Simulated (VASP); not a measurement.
# AlCu (Fd-3m) in VASP: single point with PBE

Aim: the single point of AlCu with PBE.

All numbers are computed with VASP 6.6.1; they aren't measurements. Logs are shortened: lines on timing, memory, paths and dates and some standing lists are left out, and cuts for length are marked.

## 1. The cell of the first run

Symmetry: Fd-3m, No. 227, cubic system. The conventional cell has a = 6.319 Å, b = 6.319 Å, c = 6.319 Å, α = 90.00°, β = 90.00°, γ = 90.00°. Al (site symmetry -43m) has 4 Al at 2.74 Å and 10 Cu at 2.74 to 3.16 Å within 3.6 Å. Within 3.6 Å of Cu (site symmetry -43m) lie 10 Al at 2.74 to 3.16 Å and 4 Cu at 2.74 Å.

## 2. Single point, PBE

File INCAR:

```
SYSTEM = AlCu
ALGO     = Fast           ! electronic algorithm
EDIFF    = 1E-6           ! SCF threshold, eV
ENCUT    = 520            ! plane-wave cutoff, eV
GGA      = PE             ! functional
ISIF     = 2              ! what is computed and relaxed
ISMEAR   = 0              ! smearing method
LASPH    = .TRUE.         ! aspherical terms in the spheres
LCHARG   = .TRUE.         ! write CHGCAR
LELF     = .TRUE.         ! ELF
LREAL    = .FALSE.        ! projectors in reciprocal space
LVHAR    = .TRUE.       
LWAVE    = .FALSE.        ! write WAVECAR
NBANDS   = 22             ! bands
NELM     = 100            ! most SCF steps
PREC     = Accurate       ! precision mode
SIGMA    = 0.1            ! smearing width, eV
```

File KPOINTS:

```
k-points
0
G
  6 6 6
  0 0 0
```

File POSCAR:

```
AlCu
1.0
    0.0000000000      3.1596808900      3.1596808900
    3.1596808900      0.0000000000      3.1596808900
    3.1596808900      3.1596808900      0.0000000000
Al Cu
2 2
Direct
    0.7500000000      0.7500000000      0.7500000000
    0.5000000000      0.5000000000      0.5000000000
    0.0000000000      0.0000000000      0.0000000000
    0.2500000000      0.2500000000      0.2500000000
```

Potentials or basis: VASP PAW PBE potentials, release 64 (Al, Cu).

Started as:

```console
$ cat potpaw_PBE.64/Al/POTCAR potpaw_PBE.64/Cu/POTCAR > POTCAR
$ mpirun -np 1 vasp_std > vasp.out
```

OUTCAR:

```text
SYSTEM = AlCu
   EDIFF = 1E-6
   ENCUT = 520
   GGA = PE
   ISIF = 2
   ISMEAR = 0
   LASPH = .TRUE.
   LREAL = .FALSE.
   NELM = 100
   PREC = Accurate

 ion  position               nearest neighbor table
   1  0.750  0.750  0.750-   2 2.74   2 2.74   2 2.74   3 2.74   3 2.74   3 2.74   3 2.74   2 2.74

   2  0.500  0.500  0.500-   4 2.74   4 2.74   4 2.74   1 2.74   1 2.74   1 2.74   4 2.74   1 2.74

   3  0.000  0.000  0.000-   1 2.74   1 2.74   1 2.74   4 2.74   4 2.74   4 2.74   4 2.74   1 2.74

   4  0.250  0.250  0.250-   3 2.74   3 2.74   3 2.74   2 2.74   2 2.74   2 2.74   3 2.74   2 2.74

  LATTYP: Found a face centered cubic cell.
 ALAT       =     6.3193617800

  Lattice vectors:

 A1 = (   0.0000000000,   3.1596808900,   3.1596808900)
 A2 = (   3.1596808900,   0.0000000000,   3.1596808900)
 A3 = (   3.1596808900,   3.1596808900,   0.0000000000)

Analysis of symmetry for initial positions (statically):
=====================================================================
 Subroutine PRICEL returns:
 Original cell was already a primitive cell.

 Routine SETGRP: Setting up the symmetry group for a
 face centered cubic supercell.

 Subroutine GETGRP returns: Found 48 space group operations
 (whereof 24 operations were pure point group operations)
 out of a pool of 48 trial point group operations.

The static configuration has the point symmetry T_d .
 The point group associated with its full space group is O_h .

Analysis of symmetry for dynamics (positions and initial velocities):
=====================================================================
 Subroutine PRICEL returns:
 Original cell was already a primitive cell.

 Routine SETGRP: Setting up the symmetry group for a
 face centered cubic supercell.

 Subroutine GETGRP returns: Found 48 space group operations
 (whereof 24 operations were pure point group operations)
 out of a pool of 48 trial point group operations.

The dynamic configuration has the point symmetry T_d .
 The point group associated with its full space group is O_h .

 Subroutine INISYM returns: Found 48 space group operations
 (whereof 24 operations are pure point group operations),
 and found     1 'primitive' translations

----------------------------------------------------------------------------------------

                                     Primitive cell

  volume of cell :      63.0899

  direct lattice vectors                    reciprocal lattice vectors
     0.000000000  3.159680890  3.159680890    -0.158243828  0.158243828  0.158243828
     3.159680890  0.000000000  3.159680890     0.158243828 -0.158243828  0.158243828
     3.159680890  3.159680890  0.000000000     0.158243828  0.158243828 -0.158243828

  length of vectors
     4.468463567  4.468463567  4.468463567     0.274086350  0.274086350  0.274086350

  position of ions in fractional coordinates (direct lattice)
     0.750000000  0.750000000  0.750000000
     0.500000000  0.500000000  0.500000000
     0.000000000  0.000000000  0.000000000
     0.250000000  0.250000000  0.250000000

  ion indices of the primitive-cell ions
   primitive index   ion index
                 1           1
                 2           2
                 3           3
                 4           4

----------------------------------------------------------------------------------------

 KPOINTS: k-points

Automatic generation of k-mesh.
 Grid dimensions read from file:
 generate k-points for:    6    6    6

 Generating k-lattice:

  Cartesian coordinates                     Fractional coordinates (reciprocal lattice)
    -0.026373971  0.026373971  0.026373971     0.166666667  0.000000000  0.000000000
     0.026373971 -0.026373971  0.026373971     0.000000000  0.166666667  0.000000000
     0.026373971  0.026373971 -0.026373971     0.000000000  0.000000000  0.166666667

  Length of vectors
     0.045681058  0.045681058  0.045681058

  Shift w.r.t. Gamma in fractional coordinates (k-lattice)
     0.000000000  0.000000000  0.000000000

 Subroutine IBZKPT returns following result:
 ===========================================

 Found     16 irreducible k-points:

 Following reciprocal coordinates:
            Coordinates               Weight
  0.000000  0.000000  0.000000      1.000000
  0.166667  0.000000  0.000000      8.000000
  0.333333  0.000000  0.000000      8.000000
  0.500000  0.000000  0.000000      4.000000
  0.166667  0.166667  0.000000      6.000000
  0.333333  0.166667  0.000000     24.000000
[... 8 lines left out ...]
 -0.333333  0.333333  0.166667     24.000000
 -0.333333  0.500000  0.166667     12.000000
   k-points           NKPTS =     16   k-points in BZ     NKDIM =     16   number of bands    NBANDS=     22
   number of dos      NEDOS =    301   number of ions     NIONS =      4
   total plane-waves  NPLWV =  46656
   dimension x,y,z NGX =    36 NGY =   36 NGZ =   36
   dimension x,y,z NGXF=    72 NGYF=   72 NGZF=   72
   ions per type =               2   2
   NGX,Y,Z   is equivalent  to a cutoff of  13.39, 13.39, 13.39 a.u.
   NGXF,Y,Z  is equivalent  to a cutoff of  26.79, 26.79, 26.79 a.u.
 SYSTEM =  AlCu
   PREC   = accura    normal or accurate (medium, high low for compatibility)
   ISTART =      0    job   : 0-new  1-cont  2-samecut
   ICHARG =      2    charge: 1-file 2-atom 10-const
   ISPIN  =      1    spin polarized calculation?
   LNONCOLLINEAR =      F non collinear calculations
   LSORBIT =      F    spin-orbit coupling
   LASPH  =      T    aspherical Exc in radial PAW
   ENCUT  =  520.0 eV  38.22 Ry    6.18 a.u.   8.31  8.31  8.31*2*pi/ulx,y,z
   NELM   =    100;   NELMIN=  2; NELMDL= -5     # of ELM steps
   EDIFF  = 0.1E-05   stopping-criterion for ELM
   LREAL  =      F    real-space projection
   EDIFFG = 0.1E-04   stopping-criterion for IOM
   NSW    =      0    number of steps for IOM
   IBRION =     -1    ionic relax: 0-MD 1-quasi-New 2-CG
   NFREE  =      0    steps in history (QN), initial steepest desc. (CG)
   ISIF   =      2    stress and relaxation
   ISYM   =      2    0-nonsym 1-usesym 2-fastsym
   POTIM  = 0.5000    time-step for ionic-motion
   TEBEG  =    0.0;   TEEND  =   0.0 temperature during run
   PSTRESS=    0.0 pullay stress
   NELECT =      28.0000    total number of electrons
   NUPDOWN=      -1.0000    fix difference up-down
   EMIN   =  10.00;   EMAX   =-10.00  energy-range for DOS
   EFERMI =   0.00;   METHOD = LEGACY
   ISMEAR =     0;   SIGMA  =   0.10  broadening in eV -4-tet -1-fermi 0-gaus
   EFERMI_NEDOS =   21; number of points for ismear=-14 and -15
   IALGO  =     68    algorithm
   IMIX   =      4    mixing-type and parameters
     AMIX     =   0.40;   BMIX     =  1.00
     AMIX_MAG =   1.60;   BMIX_MAG =  1.00
  volume/ion in A,a.u.               =      15.77       106.44
  Fermi-wavevector in a.u.,A,eV,Ry     =   1.248747  2.359789 21.216487  1.559368
  Thomas-Fermi vector in A             =   2.382819
   LORBIT       =      0    0 simple, 1 ext, 2 COOP (PROOUT), +10 PAW based schemes
   GGA     = PE    functional components
   LHFCALC =     F    Hartree Fock is set to
   AEXX    =    0.0000 exact exchange contribution
   IVDW    =     0    specifies the selected vdW correction
   LEPSILON=     F    determine dielectric tensor
   LRPA    =     F    only Hartree local field effects (RPA)
 non-spin polarized calculation
 RMM-DIIS sequential band-by-band and
 Gauss-broadening in eV      SIGMA  =   0.10
  energy-cutoff  :      520.00
  volume of cell :       63.09
 maximum number of plane-waves:      1724
 NGX is ok and might be reduce to    36
   NGX = 17   NGY = 17   NGZ = 17

 number of electron      27.9999988 magnetization

 Free energy of the ion-electron system (eV)
  ---------------------------------------------------
  ext. energy  EPLUGINS =         0.00000000
  ---------------------------------------------------
  free energy    TOTEN  =       -14.66499740 eV

  energy without entropy =      -14.65922153  energy(sigma->0) =      -14.66210947

 E-fermi :   6.9392     XC(G=0): -10.7763

 val. band max:        6.8765327450   @ k =   0.3333   0.3333   0.0000
 cond. band min:       7.0185714250   @ k =   0.5000   0.1667   0.0000
 fundamental gap:      0.1420386799
 Fermi energy:         6.9392369107

 k-point     1 :       0.0000    0.0000    0.0000
  band No.  band energies     occupation
      1      -3.0878      2.00000
      2       3.2894      2.00000
      3       3.2894      2.00000
      4       3.2894      2.00000
      5       3.3425      2.00000
      6       3.3425      2.00000
[... 14 lines left out ...]
     21      11.4771      0.00000
     22      11.4771      0.00000

 k-point     2 :       0.1667    0.0000    0.0000
  band No.  band energies     occupation
      1      -2.7772      2.00000
      2       3.0477      2.00000
      3       3.1467      2.00000
      4       3.1467      2.00000
      5       3.4102      2.00000
      6       3.4926      2.00000
[... 14 lines left out ...]
     21      10.7865      0.00000
     22      12.6340      0.00000

 k-point     3 :       0.3333    0.0000    0.0000
  band No.  band energies     occupation
      1      -1.8660      2.00000
      2       1.5503      2.00000
      3       3.0298      2.00000
      4       3.0298      2.00000
      5       3.3902      2.00000
      6       3.4835      2.00000
[... 14 lines left out ...]
     21      12.4492      0.00000
     22      16.4187      0.00000
[... 276 lines left out ...]
 k-point    15 :      -0.3333    0.3333    0.1667
  band No.  band energies     occupation
      1      -0.0091      2.00000
      2       0.6947      2.00000
      3       2.0151      2.00000
      4       2.8541      2.00000
      5       3.3228      2.00000
      6       3.5384      2.00000
[... 14 lines left out ...]
     21      15.3191      0.00000
     22      15.6059      0.00000

 k-point    16 :      -0.3333    0.5000    0.1667
  band No.  band energies     occupation
      1       0.5840      2.00000
      2       0.5840      2.00000
      3       2.2206      2.00000
      4       2.2206      2.00000
      5       3.4864      2.00000
      6       3.4864      2.00000
[... 14 lines left out ...]
     21      16.3401      0.00000
     22      16.3402      0.00000

------------------------ aborting loop because EDIFF is reached ----------------------------------------

  FORCE on cell =-STRESS in cart. coord.  units (eV):
  Direction    XX          YY          ZZ          XY          YZ          ZX
  --------------------------------------------------------------------------------------
  -------------------------------------------------------------------------------------
  Total       -3.7832670     -3.7832670     -3.7832670      0.0000000      0.0000000      0.0000000
  in kB      -96.0766628    -96.0766628    -96.0766628      0.0000000      0.0000000      0.0000000
  external PRESSURE =     -96.0766628 kB  Pullay stress =       0.0000000 kB

 VOLUME and BASIS-vectors are now :
 -----------------------------------------------------------------------------
  energy-cutoff  :      520.00
  volume of cell :       63.09
      direct lattice vectors                 reciprocal lattice vectors
     0.000000000  3.159680890  3.159680890    -0.158243828  0.158243828  0.158243828
     3.159680890  0.000000000  3.159680890     0.158243828 -0.158243828  0.158243828
     3.159680890  3.159680890  0.000000000     0.158243828  0.158243828 -0.158243828

 POSITION                                       TOTAL-FORCE (eV/Angst)
 -----------------------------------------------------------------------------------
      4.73952      4.73952      4.73952         0.000000     -0.000000     -0.000000
      3.15968      3.15968      3.15968        -0.000000      0.000000      0.000000
      0.00000      0.00000      0.00000         0.000000      0.000000     -0.000000
      1.57984      1.57984      1.57984        -0.000000     -0.000000      0.000000
 -----------------------------------------------------------------------------------
    total drift:                                0.000000      0.000000      0.000000

  FREE ENERGIE OF THE ION-ELECTRON SYSTEM (eV)
  ---------------------------------------------------
  free  energy   TOTEN  =       -14.6649974042 eV

  energy  without entropy=      -14.6592215271  energy(sigma->0) =      -14.66210947
```

Run time: 46 s. Hardware: 1 thread of Intel Xeon Platinum 8375C at 2.90GHz (Ice Lake), shared host; peak memory 0.19 GiB.

Results:

| Property | Result |
| --- | --- |
| Free energy | -14.6650 eV |
| Pressure | -9.6 GPa |
| Band gap on the k mesh | zero (band 14 reaches 8.01 eV, above the bottom of band 15 at 6.57 eV) |

Levels at points of the mesh, in eV from the Fermi level:
```csv
k point,band 12,band 13,band 14,band 15,band 16,band 17
"(0.00, 0.00, 0.00)",1.07,1.07,1.07,1.90,1.90,1.90
"(0.50, 0.00, 0.00)",-2.63,0.36,0.63,0.63,0.70,0.70
"(0.50, 0.50, 0.00)",-2.68,-2.57,-2.57,-0.37,-0.37,7.23
```
